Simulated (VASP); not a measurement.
# AlAs (sol2) (Imm2) in VASP: notebook, part 2 of 2

VASP 6.6.1. Earlier steps stand in the parts before.

## 3. Relaxation of the atoms, PBEsol (strained cell)

Input file INCAR:

```
SYSTEM = AlAs
PREC = Accurate ; ENCUT = 450
EDIFF = 1E-7 ; ISMEAR = 0
SIGMA = 0.02 ; LREAL = .FALSE.
LASPH = .TRUE. ; NELM = 120
ALGO = Normal ; ISIF = 2
LWAVE = .FALSE. ; LCHARG = .FALSE.
GGA = PS ; IBRION = 2
NSW = 60 ; EDIFFG = -0.002
GGA_COMPAT = .FALSE. ; NELMIN = 4
```

Input file KPOINTS:

```
regular mesh
0
G
  8 8 8
  0 0 0
```

Input file POSCAR:

```
AlAs
1.0
   -0.0145656817      2.8233923791      2.8509932917
    2.8233923791     -0.0145656817      2.8509932917
    2.8088266974      2.8088266974      0.0000000000
Al As
1 1
Direct
   -0.0008164138     -0.0008164138      0.0008164138
    0.2508164138      0.2508164138      0.2491835862
```

Potentials or basis: VASP PAW PBE potentials, release 64 (Al, As).

Launch:

```
cat potpaw_PBE.64/Al/POTCAR potpaw_PBE.64/As/POTCAR > POTCAR
mpirun -np 1 vasp_std > vasp.out
```

OUTCAR:

```text
SYSTEM = AlAs
   PREC = Accurate
   ENCUT = 450
   EDIFF = 1E-7
   ISMEAR = 0
   LREAL = .FALSE.
   LASPH = .TRUE.
   NELM = 120
   ISIF = 2
   GGA = PS
   IBRION = 2
   NSW = 60
   EDIFFG = -0.002
   NELMIN = 4

 ion  position               nearest neighbor table
   1  0.999  0.999  0.001-   2 2.45   2 2.45   2 2.46   2 2.46
   2  0.251  0.251  0.249-   1 2.45   1 2.45   1 2.46   1 2.46

  LATTYP: Found a body centered orthorhombic cell.
 ALAT       =     3.9722808098
 B/A-ratio  =     1.0103713638
 C/A-ratio  =     1.4354439820

  Lattice vectors:

 A1 = (   0.0145656817,  -2.8233923791,  -2.8509932917)
 A2 = (  -0.0145656817,   2.8233923791,  -2.8509932917)
 A3 = (   2.8233923791,  -0.0145656817,   2.8509932917)

Analysis of symmetry for initial positions (statically):
=====================================================================
 Subroutine PRICEL returns:
 Original cell was already a primitive cell.

 Routine SETGRP: Setting up the symmetry group for a
 body centered orthorhombic supercell.

 Subroutine GETGRP returns: Found  4 space group operations
 (whereof  4 operations were pure point group operations)
 out of a pool of  8 trial point group operations.

The static configuration has the point symmetry C_2v.

Analysis of symmetry for dynamics (positions and initial velocities):
=====================================================================
 Subroutine PRICEL returns:
 Original cell was already a primitive cell.

 Routine SETGRP: Setting up the symmetry group for a
 body centered orthorhombic supercell.

 Subroutine GETGRP returns: Found  4 space group operations
 (whereof  4 operations were pure point group operations)
 out of a pool of  8 trial point group operations.

The dynamic configuration has the point symmetry C_2v.

 Subroutine INISYM returns: Found  4 space group operations
 (whereof  4 operations are pure point group operations),
 and found     1 'primitive' translations

----------------------------------------------------------------------------------------

                                     Primitive cell

  volume of cell :      45.4524

  direct lattice vectors                    reciprocal lattice vectors
    -0.014565682  2.823392379  2.850993292    -0.176183012  0.176183012  0.175377473
     2.823392379 -0.014565682  2.850993292     0.176183012 -0.176183012  0.175377473
     2.808826697  2.808826697  0.000000000     0.178010270  0.178010270 -0.175377473

  length of vectors
     4.012470490  4.012470490  3.972280810     0.304693561  0.304693561  0.306810317

  position of ions in fractional coordinates (direct lattice)
     0.999183586  0.999183586  0.000816414
     0.250816414  0.250816414  0.249183586

  ion indices of the primitive-cell ions
   primitive index   ion index
                 1           1
[... 105 lines left out ...]
 non-spin polarized calculation
 Gauss-broadening in eV      SIGMA  =   0.02
  energy-cutoff  :      450.00
  volume of cell :       45.45
 maximum number of plane-waves:      1001
   NGX = 13   NGY = 13   NGZ = 13

--------------------------------------- Ionic step        1  -------------------------------------------

 number of electron       7.9999999 magnetization

 Free energy of the ion-electron system (eV)
  ---------------------------------------------------
  ext. energy  EPLUGINS =         0.00000000
  ---------------------------------------------------
  free energy    TOTEN  =       -10.06256369 eV

  energy without entropy =      -10.06256369  energy(sigma->0) =      -10.06256369

------------------------ aborting loop because EDIFF is reached ----------------------------------------

  FORCE on cell =-STRESS in cart. coord.  units (eV):
  Direction    XX          YY          ZZ          XY          YZ          ZX
  --------------------------------------------------------------------------------------
  -------------------------------------------------------------------------------------
  Total        0.2308262      0.2308262      0.0794164      0.1505226      0.0000000      0.0000000
  in kB        8.1365174      8.1365174      2.7993911      5.3058538      0.0000000      0.0000000
  external PRESSURE =       6.3574753 kB  Pullay stress =       0.0000000 kB

 VOLUME and BASIS-vectors are now :
 -----------------------------------------------------------------------------
  energy-cutoff  :      450.00
  volume of cell :       45.45
      direct lattice vectors                 reciprocal lattice vectors
    -0.014565682  2.823392379  2.850993292    -0.176183012  0.176183012  0.175377473
     2.823392379 -0.014565682  2.850993292     0.176183012 -0.176183012  0.175377473
     2.808826697  2.808826697  0.000000000     0.178010270  0.178010270 -0.175377473

 POSITION                                       TOTAL-FORCE (eV/Angst)
 -----------------------------------------------------------------------------------
      2.80883      2.80883      5.69733         0.000000      0.000000      0.002779
      1.40441      1.40441      1.43015        -0.000000     -0.000000     -0.002779
 -----------------------------------------------------------------------------------
    total drift:                                0.000000      0.000000     -0.000010

  FREE ENERGIE OF THE ION-ELECTRON SYSTEM (eV)
  ---------------------------------------------------
  free  energy   TOTEN  =       -10.0625636900 eV

  energy  without entropy=      -10.0625636900  energy(sigma->0) =      -10.06256369

--------------------------------------- Ionic step        2  -------------------------------------------

 number of electron       7.9999999 magnetization

 Free energy of the ion-electron system (eV)
  ---------------------------------------------------
  ext. energy  EPLUGINS =         0.00000000
  ---------------------------------------------------
  free energy    TOTEN  =       -10.06256412 eV

  energy without entropy =      -10.06256412  energy(sigma->0) =      -10.06256412

 E-fermi :   3.9937     XC(G=0):  -9.1870

 val. band max:        3.8452939349   @ k =   0.0000   0.0000   0.0000
 cond. band min:       5.0903386078   @ k =   0.5000  -0.0000   0.5000
 fundamental gap:      1.2450446729
 Fermi energy:         3.9937074524

 k-point     1 :       0.0000    0.0000    0.0000
  band No.  band energies     occupation
      1      -8.0912      2.00000
      2       3.7503      2.00000
      3       3.7544      2.00000
      4       3.8453      2.00000
      5       5.7409      0.00000
      6       7.9791      0.00000
      7       8.0564      0.00000
      8       8.0974      0.00000
[... 243 lines left out ...]
 k-point    24 :       0.2500   -0.0000    0.1250
  band No.  band energies     occupation
      1      -7.5520      2.00000
      2       0.8722      2.00000
      3       2.8705      2.00000
      4       2.9615      2.00000
      5       7.0756      0.00000
      6       7.9201      0.00000
      7       9.3776      0.00000
      8       9.4701      0.00000

 [... further k-points ...]

------------------------ aborting loop because EDIFF is reached ----------------------------------------

  FORCE on cell =-STRESS in cart. coord.  units (eV):
  Direction    XX          YY          ZZ          XY          YZ          ZX
  --------------------------------------------------------------------------------------
  -------------------------------------------------------------------------------------
  Total        0.2312788      0.2312788      0.0799182      0.1527056      0.0000000      0.0000000
  in kB        8.1524703      8.1524703      2.8170793      5.3828023      0.0000000      0.0000000
  external PRESSURE =       6.3740066 kB  Pullay stress =       0.0000000 kB

 VOLUME and BASIS-vectors are now :
 -----------------------------------------------------------------------------
  energy-cutoff  :      450.00
  volume of cell :       45.45
      direct lattice vectors                 reciprocal lattice vectors
    -0.014565682  2.823392379  2.850993292    -0.176183012  0.176183012  0.175377473
     2.823392379 -0.014565682  2.850993292     0.176183012 -0.176183012  0.175377473
     2.808826697  2.808826697  0.000000000     0.178010270  0.178010270 -0.175377473

 POSITION                                       TOTAL-FORCE (eV/Angst)
 -----------------------------------------------------------------------------------
      2.80883      2.80883      5.69747         0.000000      0.000000      0.000275
      1.40441      1.40441      1.43002        -0.000000     -0.000000     -0.000275
 -----------------------------------------------------------------------------------
    total drift:                                0.000000      0.000000     -0.000012

  FREE ENERGIE OF THE ION-ELECTRON SYSTEM (eV)
  ---------------------------------------------------
  free  energy   TOTEN  =       -10.0625641172 eV

  energy  without entropy=      -10.0625641172  energy(sigma->0) =      -10.06256412

 reached required accuracy - stopping structural energy minimisation
```

OSZICAR:

```text
N       E                     dE             d eps       ncg     rms          rms(c)
DAV:   1     0.116245758147E+02    0.11625E+02   -0.28203E+03  1528   0.655E+02
DAV:   2    -0.981029797384E+01   -0.21435E+02   -0.20504E+02  2040   0.845E+01
DAV:   3    -0.103277143639E+02   -0.51742E+00   -0.51742E+00  1792   0.174E+01
DAV:   4    -0.103303108325E+02   -0.25965E-02   -0.25965E-02  2480   0.141E+00
DAV:   5    -0.103303162046E+02   -0.53722E-05   -0.53722E-05  1864   0.514E-02    0.327E+00
DAV:   6    -0.101115487128E+02    0.21877E+00   -0.41740E-01  1648   0.291E+00    0.186E+00
DAV:   7    -0.100643073651E+02    0.47241E-01   -0.18933E-01  1992   0.208E+00    0.661E-01
DAV:   8    -0.100624651874E+02    0.18422E-02   -0.98008E-03  1552   0.595E-01    0.909E-02
DAV:   9    -0.100625133288E+02   -0.48141E-04   -0.32447E-04  2200   0.137E-01    0.496E-02
DAV:  10    -0.100625621988E+02   -0.48870E-04   -0.57100E-05  1792   0.540E-02    0.636E-03
DAV:  11    -0.100625637522E+02   -0.15535E-05   -0.70858E-06  2080   0.149E-02    0.336E-03
DAV:  12    -0.100625636742E+02    0.77984E-07   -0.12244E-06  1888   0.615E-03    0.154E-03
DAV:  13    -0.100625636900E+02   -0.15811E-07   -0.40208E-08  1032   0.145E-03
   1 F= -.10062564E+02 E0= -.10062564E+02  d E =-.100626E+02
       N       E                     dE             d eps       ncg     rms          rms(c)
DAV:   1    -0.100625640758E+02   -0.40158E-06   -0.13902E-05  1760   0.246E-02    0.853E-04
DAV:   2    -0.100625641179E+02   -0.42089E-07   -0.47440E-07  2088   0.525E-03    0.395E-04
DAV:   3    -0.100625641163E+02    0.15523E-08   -0.67214E-09   840   0.609E-04    0.186E-04
DAV:   4    -0.100625641172E+02   -0.89130E-09   -0.31398E-09   760   0.388E-04
   2 F= -.10062564E+02 E0= -.10062564E+02  d E =-.427198E-06
```

CONTCAR:

```text
AlAs
   1.00000000000000
    -0.0145656817000000    2.8233923791000000    2.8509932917000000
     2.8233923791000000   -0.0145656817000000    2.8509932917000000
     2.8088266973999998    2.8088266973999998    0.0000000000000000
  Al              As
     1     1
Direct
     0.9992070980499866    0.9992070980499866    0.0007929019500133
     0.2507929019500134    0.2507929019500134    0.2492070980499867

  0.00000000E+00  0.00000000E+00  0.00000000E+00
  0.00000000E+00  0.00000000E+00  0.00000000E+00
```

Wall time 26 s (1 thread of Intel Xeon 6975P-C, shared host); peak memory 0.18 GiB.

Results:

```yaml
Free_energy: -10.0626 eV
Energy_gained_by_relaxing: 0.0 meV/atom
Ionic_steps: 2
Pressure_after_relaxing: 0.6 GPa
Band_gap_on_the_k_mesh: 1.25 eV, indirect (least direct gap 1.90 eV)
```

Final structure:
```
Al As
1.0
    -0.01457    2.82339    2.85099
     2.82339   -0.01457    2.85099
     2.80883    2.80883    0.00000
Al As
1 1
Direct
  0.99921 0.99921 0.00079
  0.25079 0.25079 0.24921
```

Caveat: the cell differs from its parent crystal (strained cell); the PAW data sets were made with another functional, which shifts forces and pressure a little.
